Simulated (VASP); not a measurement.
# SiC in VASP: further runs

The runs below take SiC through single point, with PBEsol.

Program: VASP 6.6.1. These are calculated values, not measurements. Logs are shortened: lines on timing, memory, paths and dates and some standing lists are left out, and cuts for length are marked.

## (1) The cell of the first run

The cell holds a slab with vacuum, 20 atoms: a = 3.077 Å, b = 5.045 Å, c = 25.547 Å, α = 90.00°, β = 90.00°, γ = 90.00°.

## (2) Single point, PBEsol

INCAR reads:

```
PREC = Accurate ; ENCUT = 520
EDIFF = 1E-6 ; ISMEAR = 0
SIGMA = 0.03 ; LREAL = F
LASPH = T ; NELM = 120
ALGO = Normal ; ISIF = 2
LWAVE = F ; LCHARG = T
LDIPOL = T ; IDIPOL = 3
DIPOL = 0.5 0.5 0.500 ; GGA = PS
LELF = T ; LVHAR = T
LVACPOTAV = T ; NBANDS = 56
GGA_COMPAT = F ; NELMDL = -8
```

KPOINTS reads:

```
regular mesh
0
Gamma
  5 4 1
```

POSCAR reads:

```
SiC
1.0
    3.0768640649      0.0000000000      0.0000000000
    0.0000000000      5.0448582883      0.0000000000
    0.0000000000      0.0000000000     25.5468314873
Si C
10 10
Direct
    0.5000000000     -0.0233516354      0.2840425901
    0.0000000000      0.5098690926      0.3061298592
    1.0000000000     -0.0051664520      0.3790682748
    0.5000000000      0.4999240030      0.4129071958
    0.5000000000     -0.0024502453      0.4826845347
    1.0000000000      0.4975499985      0.5173155864
    1.0000000000     -0.0000750691      0.5870928591
    0.5000000000      0.4948347363      0.6209318718
    0.5000000000      0.0098708445      0.6938699558
    1.0000000000      0.4766520032      0.7159576777
    0.5000000000      0.6347041238      0.2770561526
    0.0000000000      0.1353491629      0.3075696417
    1.0000000000      0.6212504590      0.3785496639
    0.5000000000      0.1229142121      0.4128014534
    0.5000000000      0.6219495227      0.4829295180
    1.0000000000      0.1219497236      0.5170705434
    1.0000000000      0.6229152751      0.5871986422
    0.5000000000      0.1212519241      0.6214502855
    0.5000000000      0.6353511103      0.6924303017
    1.0000000000      0.1347072100      0.7229433923
```

Potentials or basis: VASP PAW PBE potentials, release 64 (Si, C).

Run with:

```
$ cat potpaw_PBE.64/Si/POTCAR potpaw_PBE.64/C/POTCAR > POTCAR
$ mpirun -np 1 vasp_std > vasp.out
```

OUTCAR:

```text
PREC = Accurate
   ENCUT = 520
   EDIFF = 1E-6
   ISMEAR = 0
   LREAL = F
   LASPH = T
   NELM = 120
   ISIF = 2
   GGA = PS
   NELMDL = -8

 ion  position               nearest neighbor table
   1  0.500  0.977  0.284-  11 1.73  12 1.84  12 1.84   2 2.87   2 2.87   3 2.88   3 2.88
   2  0.000  0.510  0.306-  11 1.82  11 1.82  12 1.89  13 1.93   1 2.87   1 2.87   3 3.08   4 3.13
                             4 3.13
   3  0.000  0.995  0.379-  14 1.88  14 1.88  13 1.88  12 1.96   1 2.88   1 2.88   4 3.06   4 3.06
                             5 3.06   5 3.06   2 3.08   4 3.10   4 3.10
   4  0.500  0.500  0.413-  13 1.87  13 1.87  15 1.89  14 1.90   3 3.06   3 3.06   5 3.08   6 3.08
                             6 3.08   5 3.10   3 3.10   3 3.10   2 3.13   2 3.13
   5  0.500  0.998  0.483-  16 1.88  16 1.88  14 1.89  15 1.89   3 3.06   3 3.06   4 3.08   7 3.08
                             7 3.08   6 3.08   6 3.08   6 3.08   6 3.08   4 3.10
   6  0.000  0.498  0.517-  15 1.88  15 1.88  17 1.89  16 1.89   8 3.06   8 3.06   7 3.08   4 3.08
                             4 3.08   5 3.08   5 3.08   5 3.08   5 3.08   7 3.10
   7  0.000  1.000  0.587-  18 1.87  18 1.87  16 1.89  17 1.90   8 3.06   8 3.06   6 3.08   5 3.08
                             5 3.08   6 3.10   8 3.10   8 3.10   9 3.13   9 3.13
   8  0.500  0.495  0.621-  17 1.88  17 1.88  18 1.88  19 1.96  10 2.88  10 2.88   7 3.06   7 3.06
                             6 3.06   6 3.06   9 3.08   7 3.10   7 3.10
   9  0.500  0.010  0.694-  20 1.82  20 1.82  19 1.89  18 1.93  10 2.87  10 2.87   8 3.08   7 3.13
                             7 3.13
  10  0.000  0.477  0.716-  20 1.73  19 1.84  19 1.84   9 2.87   9 2.87   8 2.88   8 2.88
  11  0.500  0.635  0.277-   1 1.73   2 1.82   2 1.82
  12  0.000  0.135  0.308-   1 1.84   1 1.84   2 1.89   3 1.96
  13  0.000  0.621  0.379-   4 1.87   4 1.87   3 1.88   2 1.93
  14  0.500  0.123  0.413-   3 1.88   3 1.88   5 1.89   4 1.90
  15  0.500  0.622  0.483-   6 1.88   6 1.88   4 1.89   5 1.89
  16  0.000  0.122  0.517-   5 1.88   5 1.88   7 1.89   6 1.89
  17  0.000  0.623  0.587-   8 1.88   8 1.88   6 1.89   7 1.90
  18  0.500  0.121  0.621-   7 1.87   7 1.87   8 1.88   9 1.93
  19  0.500  0.635  0.692-  10 1.84  10 1.84   9 1.89   8 1.96
  20  0.000  0.135  0.723-  10 1.73   9 1.82   9 1.82

  LATTYP: Found a simple orthorhombic cell.
 ALAT       =     3.0768640649
 B/A-ratio  =     1.6396103896
 C/A-ratio  =     8.3028794735

  Lattice vectors:

 A1 = (   3.0768640649,   0.0000000000,   0.0000000000)
 A2 = (   0.0000000000,   5.0448582883,   0.0000000000)
 A3 = (   0.0000000000,   0.0000000000,  25.5468314873)

Analysis of symmetry for initial positions (statically):
=====================================================================
 Subroutine PRICEL returns:
 Original cell was already a primitive cell.

 Routine SETGRP: Setting up the symmetry group for a
 simple orthorhombic supercell.

 Subroutine GETGRP returns: Found  4 space group operations
 (whereof  2 operations were pure point group operations)
 out of a pool of  8 trial point group operations.

The static configuration has the point symmetry C_1h.
 The point group associated with its full space group is C_2v.

Analysis of symmetry for dynamics (positions and initial velocities):
=====================================================================
 Subroutine PRICEL returns:
 Original cell was already a primitive cell.

 Routine SETGRP: Setting up the symmetry group for a
 simple orthorhombic supercell.

 Subroutine GETGRP returns: Found  4 space group operations
 (whereof  2 operations were pure point group operations)
 out of a pool of  8 trial point group operations.

The dynamic configuration has the point symmetry C_1h.
 The point group associated with its full space group is C_2v.

 Subroutine INISYM returns: Found  4 space group operations
 (whereof  2 operations are pure point group operations),
 and found     1 'primitive' translations

----------------------------------------------------------------------------------------

                                     Primitive cell

  volume of cell :     396.5467

  direct lattice vectors                    reciprocal lattice vectors
     3.076864065  0.000000000  0.000000000     0.325006233  0.000000000  0.000000000
     0.000000000  5.044858288  0.000000000     0.000000000  0.198221623  0.000000000
     0.000000000  0.000000000 25.546831487     0.000000000  0.000000000  0.039143798

  length of vectors
     3.076864065  5.044858288 25.546831487     0.325006233  0.198221623  0.039143798

  position of ions in fractional coordinates (direct lattice)
     0.500000000  0.976648365  0.284042590
     0.000000000  0.509869093  0.306129859
     0.000000000  0.994833548  0.379068275
     0.500000000  0.499924003  0.412907196
     0.500000000  0.997549755  0.482684535
     0.000000000  0.497549998  0.517315586
[... 12 lines left out ...]
     0.500000000  0.635351110  0.692430302
     0.000000000  0.134707210  0.722943392

  ion indices of the primitive-cell ions
   primitive index   ion index
                 1           1
                 2           2
                 3           3
                 4           4
                 5           5
                 6           6
[... 12 lines left out ...]
                19          19
                20          20

----------------------------------------------------------------------------------------

 KPOINTS: regular mesh

Automatic generation of k-mesh.
 Grid dimensions read from file:
 generate k-points for:    5    4    1

 Generating k-lattice:

  Cartesian coordinates                     Fractional coordinates (reciprocal lattice)
     0.065001247  0.000000000  0.000000000     0.200000000  0.000000000  0.000000000
     0.000000000  0.049555406  0.000000000     0.000000000  0.250000000  0.000000000
     0.000000000  0.000000000  0.039143798     0.000000000  0.000000000  1.000000000

  Length of vectors
     0.065001247  0.049555406  0.039143798

  Shift w.r.t. Gamma in fractional coordinates (k-lattice)
     0.000000000  0.000000000  0.000000000

 Subroutine IBZKPT returns following result:
 ===========================================

 Found      9 irreducible k-points:

 Following reciprocal coordinates:
            Coordinates               Weight
  0.000000  0.000000  0.000000      1.000000
  0.200000  0.000000  0.000000      2.000000
  0.400000  0.000000  0.000000      2.000000
  0.000000  0.250000  0.000000      2.000000
  0.200000  0.250000  0.000000      4.000000
  0.400000  0.250000  0.000000      4.000000
  0.000000  0.500000  0.000000      1.000000
  0.200000  0.500000  0.000000      2.000000
  0.400000  0.500000  0.000000      2.000000
   k-points           NKPTS =      9   k-points in BZ     NKDIM =      9   number of bands    NBANDS=     56
   number of dos      NEDOS =    301   number of ions     NIONS =     20
   total plane-waves  NPLWV = 184320
   dimension x,y,z NGX =    24 NGY =   40 NGZ =  192
   dimension x,y,z NGXF=    48 NGYF=   80 NGZF=  384
   ions per type =              10  10
   NGX,Y,Z   is equivalent  to a cutoff of  12.97, 13.18, 12.49 a.u.
   NGXF,Y,Z  is equivalent  to a cutoff of  25.93, 26.36, 24.99 a.u.
 SYSTEM =  unknown system
   PREC   = accura    normal or accurate (medium, high low for compatibility)
   ISTART =      0    job   : 0-new  1-cont  2-samecut
   ICHARG =      2    charge: 1-file 2-atom 10-const
   ISPIN  =      1    spin polarized calculation?
   LNONCOLLINEAR =      F non collinear calculations
   LSORBIT =      F    spin-orbit coupling
   LASPH  =      T    aspherical Exc in radial PAW
   ENCUT  =  520.0 eV  38.22 Ry    6.18 a.u.   5.72  9.38 47.50*2*pi/ulx,y,z
   NELM   =    120;   NELMIN=  2; NELMDL= -8     # of ELM steps
   EDIFF  = 0.1E-05   stopping-criterion for ELM
   LREAL  =      F    real-space projection
   EDIFFG = 0.1E-04   stopping-criterion for IOM
   NSW    =      0    number of steps for IOM
   IBRION =     -1    ionic relax: 0-MD 1-quasi-New 2-CG
   NFREE  =      0    steps in history (QN), initial steepest desc. (CG)
   ISIF   =      2    stress and relaxation
   ISYM   =      2    0-nonsym 1-usesym 2-fastsym
   POTIM  = 0.5000    time-step for ionic-motion
   TEBEG  =    0.0;   TEEND  =   0.0 temperature during run
   PSTRESS=    0.0 pullay stress
   NELECT =      80.0000    total number of electrons
   NUPDOWN=      -1.0000    fix difference up-down
   EMIN   =  10.00;   EMAX   =-10.00  energy-range for DOS
   EFERMI =   0.00;   METHOD = LEGACY
   ISMEAR =     0;   SIGMA  =   0.03  broadening in eV -4-tet -1-fermi 0-gaus
   EFERMI_NEDOS =   21; number of points for ismear=-14 and -15
   IALGO  =     38    algorithm
   IMIX   =      4    mixing-type and parameters
     AMIX     =   0.40;   BMIX     =  1.00
     AMIX_MAG =   1.60;   BMIX_MAG =  1.00
  volume/ion in A,a.u.               =      19.83       133.80
  Fermi-wavevector in a.u.,A,eV,Ry     =   0.960152  1.814424 12.543104  0.921892
  Thomas-Fermi vector in A             =   2.089411
   LORBIT       =      0    0 simple, 1 ext, 2 COOP (PROOUT), +10 PAW based schemes
   GGA     = PS    functional components
   LHFCALC =     F    Hartree Fock is set to
   AEXX    =    0.0000 exact exchange contribution
   IVDW    =     0    specifies the selected vdW correction
   LEPSILON=     F    determine dielectric tensor
   LRPA    =     F    only Hartree local field effects (RPA)
 non-spin polarized calculation
 Gauss-broadening in eV      SIGMA  =   0.03
  energy-cutoff  :      520.00
  volume of cell :      396.55
 maximum number of plane-waves:     10710
 NGX is ok and might be reduce to    24
   NGX = 11   NGY = 19   NGZ = 95

 dipolmoment           0.000000      0.000000     -0.000000 electrons x Angstroem

 number of electron      79.9999996 magnetization

 dipolmoment           0.000000      0.000000      0.000148 electrons x Angstroem

 Free energy of the ion-electron system (eV)
  ---------------------------------------------------
  ext. energy  EPLUGINS =         0.00000000
  ---------------------------------------------------
  free energy    TOTEN  =      -154.06758691 eV

  energy without entropy =     -154.06758691  energy(sigma->0) =     -154.06758691

 E-fermi :   1.6966     XC(G=0):  -6.5855

 val. band max:        1.5671236485   @ k =   0.0000   0.0000   0.0000
 cond. band min:       3.1895134500   @ k =   0.4000   0.5000   0.0000
 fundamental gap:      1.6223898015
 Fermi energy:         1.6965503694

 k-point     1 :       0.0000    0.0000    0.0000
  band No.  band energies     occupation
      1     -13.9554      2.00000
      2     -13.5945      2.00000
      3     -12.9228      2.00000
      4     -11.9730      2.00000
      5     -11.0162      2.00000
      6     -10.3328      2.00000
[... 44 lines left out ...]
     51       7.1796      0.00000
     52       7.5126      0.00000

 k-point     2 :       0.2000    0.0000    0.0000
  band No.  band energies     occupation
      1     -13.4372      2.00000
      2     -13.0824      2.00000
      3     -12.4261      2.00000
      4     -11.4990      2.00000
      5     -10.5499      2.00000
      6      -9.9043      2.00000
[... 44 lines left out ...]
     51       7.6707      0.00000
     52       7.7221      0.00000
[... 328 lines left out ...]
     51       7.7973      0.00000
     52       7.7981      0.00000

 k-point     9 :       0.4000    0.5000    0.0000
  band No.  band energies     occupation
      1     -10.9396      2.00000
      2     -10.9392      2.00000
      3     -10.5600      2.00000
      4     -10.5600      2.00000
      5     -10.0823      2.00000
      6     -10.0822      2.00000
[... 44 lines left out ...]
     51       6.6194      0.00000
     52       6.6201      0.00000
 [bands above 52 left out]

------------------------ aborting loop because EDIFF is reached ----------------------------------------

  FORCE on cell =-STRESS in cart. coord.  units (eV):
  Direction    XX          YY          ZZ          XY          YZ          ZX
  --------------------------------------------------------------------------------------
  -------------------------------------------------------------------------------------
  Total        5.4618150      3.8641028     -0.0706078      0.0000000      0.0000000      0.0000000
  in kB       22.0675054     15.6122295     -0.2852784      0.0000000      0.0000000      0.0000000
  external PRESSURE =      12.4648188 kB  Pullay stress =       0.0000000 kB

 VOLUME and BASIS-vectors are now :
 -----------------------------------------------------------------------------
  energy-cutoff  :      520.00
  volume of cell :      396.55
      direct lattice vectors                 reciprocal lattice vectors
     3.076864065  0.000000000  0.000000000     0.325006233  0.000000000  0.000000000
     0.000000000  5.044858288  0.000000000     0.000000000  0.198221623  0.000000000
     0.000000000  0.000000000 25.546831487     0.000000000  0.000000000  0.039143798

 POSITION                                       TOTAL-FORCE (eV/Angst)
 -----------------------------------------------------------------------------------
      1.53843      4.92705      7.25639         0.000000      0.025765      0.000527
      0.00000      2.57222      7.82065         0.000000     -0.036704     -0.006857
      0.00000      5.01879      9.68399         0.000000      0.015127     -0.017662
      1.53843      2.52205     10.54847         0.000000     -0.010837     -0.009113
      1.53843      5.03250     12.33106         0.000000     -0.003294     -0.013953
      0.00000      2.51007     13.21577         0.000000     -0.003294      0.013953
[... 12 lines left out ...]
      1.53843      3.20526     17.68940         0.000000     -0.003007      0.005011
      0.00000      0.67958     18.46891         0.000000      0.002611     -0.037454
 -----------------------------------------------------------------------------------
    total drift:                                0.000000      0.004855      0.019291

  FREE ENERGIE OF THE ION-ELECTRON SYSTEM (eV)
  ---------------------------------------------------
  free  energy   TOTEN  =      -154.0675869097 eV

  energy  without entropy=     -154.0675869097  energy(sigma->0) =     -154.06758691

 vacuum level on the upper side and lower side of the slab         7.223         7.221
```

It took 15 min on 1 thread of Oxide Virtual Turin-like, shared host; peak memory 0.48 GiB.

What came out:

| Quantity | Value |
| --- | --- |
| Free energy | -154.0676 eV |
| Largest force | 0.038 eV/Å |
| Band gap on the k mesh | 1.62 eV (least direct gap 1.94 eV) |

Forces in eV/Å, atoms in the order of the input:
```
Si   0.000  0.026  0.001
Si   0.000 -0.037 -0.007
Si   0.000  0.015 -0.018
Si   0.000 -0.011 -0.009
Si   0.000 -0.003 -0.014
Si   0.000 -0.003  0.014
Si   0.000 -0.011  0.009
Si   0.000  0.015  0.018
Si   0.000 -0.037  0.007
Si   0.000  0.026 -0.001
C    0.000  0.003  0.037
C    0.000 -0.003 -0.005
C    0.000  0.003 -0.025
C    0.000  0.008  0.001
C    0.000 -0.001  0.001
C    0.000 -0.001 -0.001
C    0.000  0.008 -0.001
C    0.000  0.003  0.025
C    0.000 -0.003  0.005
C    0.000  0.003 -0.037
```

Caveat: the PAW data sets were made with another functional, which shifts forces and pressure a little.

## (3) Single point, PBEsol

INCAR reads:

```
SYSTEM = SiC
PREC = Accurate
ENCUT = 520
EDIFF = 1E-6
ISMEAR = 0
SIGMA = 0.03
LREAL = .FALSE.
LASPH = .TRUE.
NELM = 120
ALGO = Normal
ISIF = 2
LWAVE = .FALSE.
LCHARG = .TRUE.
LDIPOL = .TRUE.
IDIPOL = 3
DIPOL = 0.5 0.5 0.500
GGA = PS
LELF = .TRUE.
LVHAR = .TRUE.
LVACPOTAV = .TRUE.
NBANDS = 56
GGA_COMPAT = .FALSE.
NELMDL = -8
```

KPOINTS reads:

```
regular mesh
0
G
  8 6 1
  0 0 0
```

POSCAR reads:

```
SiC
1.0
    3.0768640649      0.0000000000      0.0000000000
    0.0000000000      5.0448582883      0.0000000000
    0.0000000000      0.0000000000     25.5468314873
Si C
10 10
Direct
    0.5000000000     -0.0230259325      0.2840366453
    0.0000000000      0.5095128604      0.3062453458
    1.0000000000     -0.0051792184      0.3790210141
    0.5000000000      0.4997867391      0.4129286004
    0.5000000000     -0.0026277561      0.4826462438
    1.0000000000      0.4973722684      0.5173537648
    1.0000000000     -0.0002132353      0.5870714047
    0.5000000000      0.4948208910      0.6209789834
    0.5000000000      0.0095130213      0.6937546679
    1.0000000000      0.4769741132      0.7159633248
    0.5000000000      0.6352056636      0.2773991347
    0.0000000000      0.1353199519      0.3075733024
    1.0000000000      0.6212665109      0.3785728792
    0.5000000000      0.1228980364      0.4127790416
    0.5000000000      0.6218427593      0.4829434255
    1.0000000000      0.1218427705      0.5170565750
    1.0000000000      0.6228980865      0.5872209456
    0.5000000000      0.1212665999      0.6214271143
    0.5000000000      0.6353201212      0.6924266890
    1.0000000000      0.1352057486      0.7226008978
```

Potentials or basis: VASP PAW PBE potentials, release 64 (Si, C).

Run with:

```
$ cat potpaw_PBE.64/Si/POTCAR potpaw_PBE.64/C/POTCAR > POTCAR
$ mpirun -np 1 vasp_std > vasp.out
```

Run time: 27 min. Hardware: 1 thread of Oxide Virtual Turin-like, shared host; peak memory 0.59 GiB.

The run converged. Its results:

```yaml
Free_energy: -154.1208 eV
Largest_force: 0.046 eV/Å
Band_gap_on_the_k_mesh: 1.50 eV (least direct gap 1.79 eV)
```

Forces in eV/Å, atoms in the order of the input:
```
Si   0.000  0.030 -0.004
Si   0.000 -0.009  0.003
Si   0.000  0.001 -0.003
Si   0.000 -0.003  0.000
Si   0.000 -0.001 -0.005
Si   0.000 -0.001  0.005
Si   0.000 -0.003  0.000
Si   0.000  0.001  0.003
Si   0.000 -0.009 -0.003
Si   0.000  0.030  0.004
C    0.000 -0.039 -0.024
C    0.000  0.020 -0.003
C    0.000 -0.004 -0.007
C    0.000  0.006  0.004
C    0.000  0.000 -0.001
C    0.000  0.000  0.001
C    0.000  0.006 -0.004
C    0.000 -0.004  0.007
C    0.000  0.020  0.003
C    0.000 -0.039  0.024
```

Levels at points of the mesh, in eV from the valence-band top:
```
           k point  band 36  band 37  band 38  band 39  band 40  band 41  band 42  band 43  band 44  band 45
(0.00, 0.00, 0.00)    -0.40    -0.36    -0.21    -0.07     0.00     2.61     2.68     2.88     3.25     4.04
(0.50, 0.00, 0.00)    -2.36    -1.46    -1.46    -0.97    -0.97     2.35     2.35     3.36     3.36     3.49
(0.00, 0.50, 0.00)    -1.35    -0.85    -0.85    -0.25    -0.25     2.34     2.34     3.32     3.32     3.85
(0.50, 0.50, 0.00)    -2.09    -2.04    -2.04    -0.29    -0.29     1.50     1.50     3.50     3.50     3.78
```

Caveat: the PAW data sets were made with another functional, which shifts forces and pressure a little.
